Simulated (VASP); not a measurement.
# NbAl2N3 in VASP: a series of runs

NbAl2N3 is run at these levels: PBE; tasks: single point.

Program: VASP 6.6.1. These are calculated values, not measurements. Logs are shortened: lines on timing, memory, paths and dates and some standing lists are left out, and cuts for length are marked.

### 1 The cell of the first run

The structure is orthorhombic, space group Immm (No. 71). Conventional cell: a = 3.061 Å, b = 4.260 Å, c = 10.473 Å, α = 90.00°, β = 90.00°, γ = 90.00°. Within 2.4 Å of Al (site symmetry mm2) lie 3 N at 1.82 to 2.12 Å. Nb (site symmetry mmm) has 4 N at 1.95 to 2.13 Å within 2.6 Å. Within 2.9 Å of N (site symmetry mmm) lie 4 Al at 2.12 Å and 2 Nb at 2.13 Å and 4 N at 2.88 Å. N (site symmetry mm2) has 1 Al at 1.82 Å and 1 Nb at 1.95 Å within 2.4 Å.

The cell was generated, and may not be a known phase.

### 2 Single point, PBE

The input, INCAR:

```
ALGO = Normal
EDIFF = 1E-6
ENCUT = 600
GGA = PE
GGA_COMPAT = F
ISIF = 2
ISMEAR = 0
LASPH = T
LCHARG = T
LELF = T
LREAL = F
LVHAR = T
LWAVE = F
NBANDS = 26
NELM = 120
PREC = Accurate
SIGMA = 0.15
```

The input, KPOINTS:

```
k-points
0
Gamma
  5 5 5
```

The input, POSCAR:

```
NbAl2N3
1.0
   -1.5305121167      2.1298398587      5.2365237908
    1.5305121167     -2.1298398587      5.2365237908
    1.5305121167      2.1298398587     -5.2365237908
Al Nb N
2 1 3
Direct
    0.3594517359      0.3594517359      0.0000000000
    0.6405482641      0.6405482641      0.0000000000
    0.0000000000      0.0000000000      0.0000000000
    0.5000000000      0.0000000000      0.5000000000
    0.1857279853      0.1857279853      0.0000000000
    0.8142720147      0.8142720147      0.0000000000
```

Potentials or basis: VASP PAW PBE potentials, release 64 (Al, Nb_sv, N).

Run with:

```console
> cat potpaw_PBE.64/Al/POTCAR potpaw_PBE.64/Nb_sv/POTCAR potpaw_PBE.64/N/POTCAR > POTCAR
> mpirun -np 1 vasp_std > vasp.out
```

OUTCAR:

```text
EDIFF = 1E-6
   ENCUT = 600
   GGA = PE
   ISIF = 2
   ISMEAR = 0
   LASPH = T
   LREAL = F
   NELM = 120
   PREC = Accurate

 ion  position               nearest neighbor table
   1  0.359  0.359  0.000-   5 1.82   4 2.12   4 2.12   2 2.94   3 3.01   3 3.01   3 3.01   3 3.01

   2  0.641  0.641  0.000-   6 1.82   4 2.12   4 2.12   1 2.94   3 3.01   3 3.01   3 3.01   3 3.01

   3  0.000  0.000  0.000-   5 1.95   6 1.95   4 2.13   4 2.13   2 3.01   2 3.01   1 3.01   1 3.01
                             2 3.01   1 3.01   1 3.01   2 3.01
   4  0.500  0.000  0.500-   2 2.12   1 2.12   2 2.12   1 2.12   3 2.13   3 2.13
   5  0.186  0.186  0.000-   1 1.82   3 1.95
   6  0.814  0.814  0.000-   2 1.82   3 1.95

  LATTYP: Found a body centered orthorhombic cell.
 ALAT       =     3.0610242334
 B/A-ratio  =     1.3915864079
 C/A-ratio  =     3.4214193626

  Lattice vectors:

 A1 = (  -1.5305121167,   2.1298398587,   5.2365237908)
 A2 = (   1.5305121167,  -2.1298398587,   5.2365237908)
 A3 = (   1.5305121167,   2.1298398587,  -5.2365237908)

Analysis of symmetry for initial positions (statically):
=====================================================================
 Subroutine PRICEL returns:
 Original cell was already a primitive cell.

 Routine SETGRP: Setting up the symmetry group for a
 body centered orthorhombic supercell.

 Subroutine GETGRP returns: Found  8 space group operations
 (whereof  8 operations were pure point group operations)
 out of a pool of  8 trial point group operations.

The static configuration has the point symmetry D_2h.

Analysis of symmetry for dynamics (positions and initial velocities):
=====================================================================
 Subroutine PRICEL returns:
 Original cell was already a primitive cell.

 Routine SETGRP: Setting up the symmetry group for a
 body centered orthorhombic supercell.

 Subroutine GETGRP returns: Found  8 space group operations
 (whereof  8 operations were pure point group operations)
 out of a pool of  8 trial point group operations.

The dynamic configuration has the point symmetry D_2h.

 Subroutine INISYM returns: Found  8 space group operations
 (whereof  8 operations are pure point group operations),
 and found     1 'primitive' translations

----------------------------------------------------------------------------------------

                                     Primitive cell

  volume of cell :      68.2789

  direct lattice vectors                    reciprocal lattice vectors
    -1.530512117  2.129839859  5.236523791     0.000000000  0.234759434  0.095483191
     1.530512117 -2.129839859  5.236523791     0.326688038  0.000000000  0.095483191
     1.530512117  2.129839859 -5.236523791     0.326688038  0.234759434  0.000000000

  length of vectors
     5.856608795  5.856608795  5.856608795     0.253434472  0.340355863  0.402289778

  position of ions in fractional coordinates (direct lattice)
     0.359451736  0.359451736  0.000000000
     0.640548264  0.640548264  0.000000000
     0.000000000  0.000000000  0.000000000
     0.500000000  0.000000000  0.500000000
     0.185727985  0.185727985  0.000000000
     0.814272015  0.814272015  0.000000000

  ion indices of the primitive-cell ions
   primitive index   ion index
                 1           1
                 2           2
                 3           3
                 4           4
                 5           5
                 6           6

----------------------------------------------------------------------------------------

 KPOINTS: k-points

Automatic generation of k-mesh.
 Grid dimensions read from file:
 generate k-points for:    5    5    5

 Generating k-lattice:

  Cartesian coordinates                     Fractional coordinates (reciprocal lattice)
     0.000000000  0.046951887  0.019096638     0.200000000  0.000000000 -0.000000000
     0.065337608  0.000000000  0.019096638     0.000000000  0.200000000  0.000000000
     0.065337608  0.046951887  0.000000000    -0.000000000  0.000000000  0.200000000

  Length of vectors
     0.050686894  0.068071173  0.080457956

  Shift w.r.t. Gamma in fractional coordinates (k-lattice)
     0.000000000  0.000000000  0.000000000

 Subroutine IBZKPT returns following result:
 ===========================================

 Found     27 irreducible k-points:

 Following reciprocal coordinates:
            Coordinates               Weight
  0.000000  0.000000  0.000000      1.000000
  0.200000  0.000000 -0.000000      4.000000
  0.400000  0.000000  0.000000      4.000000
  0.000000  0.200000 -0.000000      4.000000
  0.200000  0.200000  0.000000      8.000000
  0.400000  0.200000  0.000000      8.000000
[... 16 lines left out ...]
 -0.400000 -0.200000  0.200000      4.000000
 -0.200000 -0.200000  0.200000      2.000000
 [... further k-points ...]
   k-points           NKPTS =     27   k-points in BZ     NKDIM =     27   number of bands    NBANDS=     26
   number of dos      NEDOS =    301   number of ions     NIONS =      6
   total plane-waves  NPLWV = 110592
   dimension x,y,z NGX =    48 NGY =   48 NGZ =   48
   dimension x,y,z NGXF=    96 NGYF=   96 NGZF=   96
   ions per type =               2   1   3
   NGX,Y,Z   is equivalent  to a cutoff of  13.63, 13.63, 13.63 a.u.
   NGXF,Y,Z  is equivalent  to a cutoff of  27.25, 27.25, 27.25 a.u.
 SYSTEM =  unknown system
   PREC   = accura    normal or accurate (medium, high low for compatibility)
   ISTART =      0    job   : 0-new  1-cont  2-samecut
   ICHARG =      2    charge: 1-file 2-atom 10-const
   ISPIN  =      1    spin polarized calculation?
   LNONCOLLINEAR =      F non collinear calculations
   LSORBIT =      F    spin-orbit coupling
   LASPH  =      T    aspherical Exc in radial PAW
   ENCUT  =  600.0 eV  44.10 Ry    6.64 a.u.  11.70 11.70 11.70*2*pi/ulx,y,z
   NELM   =    120;   NELMIN=  2; NELMDL= -5     # of ELM steps
   EDIFF  = 0.1E-05   stopping-criterion for ELM
   LREAL  =      F    real-space projection
   EDIFFG = 0.1E-04   stopping-criterion for IOM
   NSW    =      0    number of steps for IOM
   IBRION =     -1    ionic relax: 0-MD 1-quasi-New 2-CG
   NFREE  =      0    steps in history (QN), initial steepest desc. (CG)
   ISIF   =      2    stress and relaxation
   ISYM   =      2    0-nonsym 1-usesym 2-fastsym
   POTIM  = 0.5000    time-step for ionic-motion
   TEBEG  =    0.0;   TEEND  =   0.0 temperature during run
   PSTRESS=    0.0 pullay stress
   NELECT =      34.0000    total number of electrons
   NUPDOWN=      -1.0000    fix difference up-down
   EMIN   =  10.00;   EMAX   =-10.00  energy-range for DOS
   EFERMI =   0.00;   METHOD = LEGACY
   ISMEAR =     0;   SIGMA  =   0.15  broadening in eV -4-tet -1-fermi 0-gaus
   EFERMI_NEDOS =   21; number of points for ismear=-14 and -15
   IALGO  =     38    algorithm
   IMIX   =      4    mixing-type and parameters
     AMIX     =   0.40;   BMIX     =  1.00
     AMIX_MAG =   1.60;   BMIX_MAG =  1.00
  volume/ion in A,a.u.               =      11.38        76.79
  Fermi-wavevector in a.u.,A,eV,Ry     =   1.297594  2.452097 22.908817  1.683751
  Thomas-Fermi vector in A             =   2.428977
   LORBIT       =      0    0 simple, 1 ext, 2 COOP (PROOUT), +10 PAW based schemes
   GGA     = PE    functional components
   LHFCALC =     F    Hartree Fock is set to
   AEXX    =    0.0000 exact exchange contribution
   IVDW    =     0    specifies the selected vdW correction
   LEPSILON=     F    determine dielectric tensor
   LRPA    =     F    only Hartree local field effects (RPA)
 non-spin polarized calculation
 Gauss-broadening in eV      SIGMA  =   0.15
  energy-cutoff  :      600.00
  volume of cell :       68.28
 maximum number of plane-waves:      2296
   NGX = 23   NGY = 23   NGZ = 23

 number of electron      34.0000000 magnetization

 Free energy of the ion-electron system (eV)
  ---------------------------------------------------
  ext. energy  EPLUGINS =         0.00000000
  ---------------------------------------------------
  free energy    TOTEN  =       -44.80084321 eV

  energy without entropy =      -44.78454722  energy(sigma->0) =      -44.79269522

 E-fermi :   9.2955     XC(G=0): -11.4846

 val. band max:        9.2669555753   @ k =   0.4000   0.4000  -0.0000
 cond. band min:       9.3170730677   @ k =   0.2000   0.2000   0.2000
 fundamental gap:      0.0501174924
 Fermi energy:         9.2955402349

 k-point     1 :       0.0000    0.0000    0.0000
  band No.  band energies     occupation
      1     -46.1972      2.00000
      2     -22.5669      2.00000
      3     -22.5322      2.00000
      4     -21.9194      2.00000
      5      -8.1703      2.00000
      6      -6.1975      2.00000
[... 18 lines left out ...]
     25      14.2574      0.00000
     26      15.0329      0.00000

 k-point     2 :       0.2000    0.0000   -0.0000
  band No.  band energies     occupation
      1     -46.1968      2.00000
      2     -22.5658      2.00000
      3     -22.5575      2.00000
      4     -21.9185      2.00000
      5      -7.8619      2.00000
      6      -6.0573      2.00000
[... 18 lines left out ...]
     25      15.1283      0.00000
     26      15.7333      0.00000

 k-point     3 :       0.4000    0.0000    0.0000
  band No.  band energies     occupation
      1     -46.1963      2.00000
      2     -22.5978      2.00000
      3     -22.5640      2.00000
      4     -21.9170      2.00000
      5      -7.2494      2.00000
      6      -5.7570      2.00000
[... 18 lines left out ...]
     25      15.6033      0.00000
     26      17.1994      0.00000

 k-point     4 :       0.0000    0.2000   -0.0000
  band No.  band energies     occupation
      1     -46.1809      2.00000
      2     -22.5466      2.00000
      3     -22.5115      2.00000
      4     -22.0976      2.00000
      5      -7.8429      2.00000
      6      -5.9196      2.00000
[... 18 lines left out ...]
     25      15.4482      0.00000
     26      15.5924      0.00000
[... 496 lines left out ...]
      1     -46.1963      2.00000
      2     -22.5978      2.00000
      3     -22.5645      2.00000
      4     -21.9170      2.00000
      5      -7.2000      2.00000
      6      -5.5338      2.00000
[... 18 lines left out ...]
     25      15.7685      0.00000
     26      17.2266      0.00000

 k-point    23 :      -0.4000   -0.2000    0.2000
  band No.  band energies     occupation
      1     -46.1968      2.00000
      2     -22.5670      2.00000
      3     -22.5576      2.00000
      4     -21.9185      2.00000
      5      -7.7644      2.00000
      6      -5.9159      2.00000
[... 18 lines left out ...]
     25      15.3956      0.00000
     26      15.8397      0.00000

 k-point    24 :      -0.2000   -0.2000    0.2000
  band No.  band energies     occupation
      1     -46.1972      2.00000
      2     -22.5679      2.00000
      3     -22.5323      2.00000
      4     -21.9194      2.00000
      5      -8.1083      2.00000
      6      -6.1342      2.00000
[... 18 lines left out ...]
     25      14.0990      0.00000
     26      15.3949      0.00000

 [... further k-points ...]
[... 5 lines left out ...]
  --------------------------------------------------------------------------------------
  -------------------------------------------------------------------------------------
  Total       -0.2003889     -0.1988426     -0.1487546     -0.0000000      0.0000000      0.0000000
  in kB       -4.7021600     -4.6658770     -3.4905520     -0.0000000      0.0000000      0.0000000
  external PRESSURE =      -4.2861963 kB  Pullay stress =       0.0000000 kB

 VOLUME and BASIS-vectors are now :
 -----------------------------------------------------------------------------
  energy-cutoff  :      600.00
  volume of cell :       68.28
      direct lattice vectors                 reciprocal lattice vectors
    -1.530512117  2.129839859  5.236523791     0.000000000  0.234759434  0.095483191
     1.530512117 -2.129839859  5.236523791     0.326688038  0.000000000  0.095483191
     1.530512117  2.129839859 -5.236523791     0.326688038  0.234759434  0.000000000

 POSITION                                       TOTAL-FORCE (eV/Angst)
 -----------------------------------------------------------------------------------
      0.00000      0.00000      3.76456        -0.000000     -0.000000      0.018966
      0.00000      0.00000      6.70849         0.000000      0.000000     -0.018966
      0.00000      0.00000      0.00000        -0.000000     -0.000000      0.000000
      0.00000      2.12984      0.00000        -0.000000     -0.000000      0.000000
      0.00000      0.00000      1.94514        -0.000000     -0.000000     -0.007090
      0.00000      0.00000      8.52791         0.000000      0.000000      0.007090
 -----------------------------------------------------------------------------------
    total drift:                               -0.000000     -0.000000      0.000000

  FREE ENERGIE OF THE ION-ELECTRON SYSTEM (eV)
  ---------------------------------------------------
  free  energy   TOTEN  =       -44.8008432090 eV

  energy  without entropy=      -44.7845472226  energy(sigma->0) =      -44.79269522
```

It took 2.4 min on 1 thread of Intel Xeon 8481C, shared host; peak memory 0.35 GiB.

Results:

```yaml
Free_energy: -44.8008 eV
Pressure: -0.4 GPa
Largest_force: 0.019 eV/Å
Band_gap_on_the_k_mesh: zero (bands 17 and 18 overlap by 0.93 eV)
```

Forces in eV/Å, atoms in the order of the input:
```
Al   0.000  0.000  0.019
Al   0.000  0.000 -0.019
Nb   0.000  0.000  0.000
N    0.000  0.000  0.000
N    0.000  0.000 -0.007
N    0.000  0.000  0.007
```

Levels at points of the mesh, in eV from the Fermi level:
```
           k point  band 15  band 16  band 17  band 18  band 19  band 20
(0.00, 0.00, 0.00)    -2.79    -1.16    -0.41     0.88     0.96     1.27
```

Caveat: the k points lie up to 0.43 Å⁻¹ apart, too coarse for converged energies and pressures of a metal.

### 3 Single point, PBE

This run uses another cell than the first one, of 9.47 Å³/atom.

The input, INCAR:

```
SYSTEM = NbAl2N3
PREC = Accurate
ENCUT = 600
EDIFF = 1E-6
ISMEAR = 0
SIGMA = 0.15
LREAL = .False.
LASPH = .True.
NELM = 120
ALGO = Normal
ISIF = 2
LWAVE = .False.
LCHARG = .True.
GGA = PE
LELF = .True.
LVHAR = .True.
NBANDS = 26
GGA_COMPAT = .False.
```

The input, KPOINTS:

```
regular mesh
0
Gamma
  3 3 4
  0 0 0
```

The input, POSCAR:

```
NbAl2N3
1.0
    4.7756452286     -2.1166284369     -0.6497169670
    4.7756452286      2.1166284369     -0.6497169670
   -0.5007926526      0.0000000000      2.8795838450
Al Nb N
2 1 3
Direct
    0.6696256581      0.6696256581      0.6698009277
    0.3303743419      0.3303743419      0.3301990723
    0.0000000000      0.0000000000      0.0000000000
    0.8149328069      0.8149328069      0.3150413610
    0.5000000000      0.5000000000      0.0000000000
    0.1850671931      0.1850671931      0.6849586390
```

Potentials or basis: VASP PAW PBE potentials, release 64 (Al, Nb_sv, N).

Run with:

```console
> cat potpaw_PBE.64/Al/POTCAR potpaw_PBE.64/Nb_sv/POTCAR potpaw_PBE.64/N/POTCAR > POTCAR
> mpirun -np 1 vasp_std > vasp.out
```

It took 34 s on 1 thread of Intel Xeon 8481C, shared host; peak memory 0.2 GiB.

It converged, with:

```yaml
Free_energy: -48.1852 eV
Pressure: -0.7 GPa
Largest_force: 0.018 eV/Å
Band_gap_on_the_k_mesh: zero (bands 17 and 18 overlap by 1.07 eV)
```

Forces on the atoms (eV/Å):
```
Al   0.004  0.000  0.011
Al  -0.004  0.000 -0.011
Nb   0.000  0.000  0.000
N   -0.012  0.000 -0.013
N    0.000  0.000  0.000
N    0.012  0.000  0.013
```

Stress tensor (GPa, compression positive):
```
-0.36  0.00 -0.31
 0.00 -1.23  0.00
-0.31  0.00 -0.65
```

Levels at points of the mesh, in eV from the Fermi level:
```csv
k point,band 14,band 15,band 16,band 17,band 18,band 19,band 20,band 21
"(0.00, 0.00, 0.00)",-2.96,-2.53,-2.51,-1.59,0.27,0.75,1.65,2.94
"(0.00, 0.00, 0.50)",-5.41,-3.48,-3.47,-2.13,-0.63,1.34,3.39,3.64
```

Caveat: the k points lie up to 0.56 Å⁻¹ apart, too coarse for converged energies and pressures of a metal.

### 4 Single point, PBE

This run uses another cell than the first one, of 9.45 Å³/atom.

The input, INCAR:

```
PREC = Accurate
ENCUT = 600
EDIFF = 1E-6
ISMEAR = 0
SIGMA = 0.15
LREAL = False
LASPH = True
NELM = 120
ALGO = Normal
ISIF = 2
LWAVE = False
LCHARG = False
GGA = PE
NBANDS = 26
GGA_COMPAT = False
```

The input, KPOINTS:

```
Automatic mesh
0
Gamma
  5 5 5
```

The input, POSCAR:

```
NbAl2N3
1.0
   -1.4470297958      2.1237754725      4.6127384581
    1.4470297958     -2.1237754725      4.6127384581
    1.4470297958      2.1237754725     -4.6127384581
Al Nb N
2 1 3
Direct
    0.6701435515      0.6701435515      0.0000000000
    0.3298564485      0.3298564485      0.0000000000
    0.0000000000      0.0000000000      0.0000000000
    0.8138854768      0.3138854768      0.5000000000
    0.1861145232      0.6861145232      0.5000000000
    0.5000000000      0.0000000000      0.5000000000
```

Run with:

```console
> cat potpaw_PBE.64/Al/POTCAR potpaw_PBE.64/Nb_sv/POTCAR potpaw_PBE.64/N/POTCAR > POTCAR
> mpirun -np 1 vasp_std > vasp.out
```

Wall time 89 s (1 thread of Intel Xeon 8481C, shared host); peak memory 0.28 GiB.

Results (log left out):

```
Free energy            : -48.3792 eV
Pressure               : -0.5 GPa
Largest force          : 0.017 eV/Å
Band gap on the k mesh : zero (bands 17 and 18 overlap by 1.87 eV)
```

Forces on the atoms (eV/Å):
```
Al   0.000  0.000 -0.003
Al   0.000  0.000  0.003
Nb   0.000  0.000  0.000
N    0.000  0.000  0.017
N    0.000  0.000 -0.017
N    0.000  0.000  0.000
```

Levels at points of the mesh, in eV from the Fermi level:
```csv
k point,band 14,band 15,band 16,band 17,band 18,band 19,band 20,band 21
"(0.00, 0.00, 0.00)",-2.72,-2.25,-2.16,-1.38,0.45,1.11,2.00,3.28
```

Caveat: the k points lie up to 0.46 Å⁻¹ apart, too coarse for converged energies and pressures of a metal.

### 5 Overview

| cell | k mesh | gap on the mesh (eV) | pressure (GPa) | largest force (eV/Å) |
| --- | --- | --- | --- | --- |
| a = 5.857 Å, angles 149.7, 137.3, 53.2°, 6 atoms, atomic positions A | 5 × 5 × 5 | none | -0.4 | 0.02 |
| a = 5.264, b = 5.264, c = 2.923 Å, angles 106.1, 106.1, 47.4°, 6 atoms, atomic positions B | 3 × 3 × 4 | none | -0.7 | 0.02 |
| a = 5.280 Å, angles 148.2, 132.6, 58.2°, 6 atoms, atomic positions C | 5 × 5 × 5 | none | -0.5 | 0.02 |

Alike in all rows: task single point; level PBE; potentials or basis VASP PAW PBE potentials, release 64 (Al, Nb_sv, N); no spin polarisation; cutoff (eV) 600; smearing gaussian 0.15 eV.

Caveats: all runs use coarse meshes.

Total energies depend on the potentials used, so only differences within one code and one set of settings carry meaning.

The gap in the log of VASP goes by the Fermi energy; the results here count the filled bands.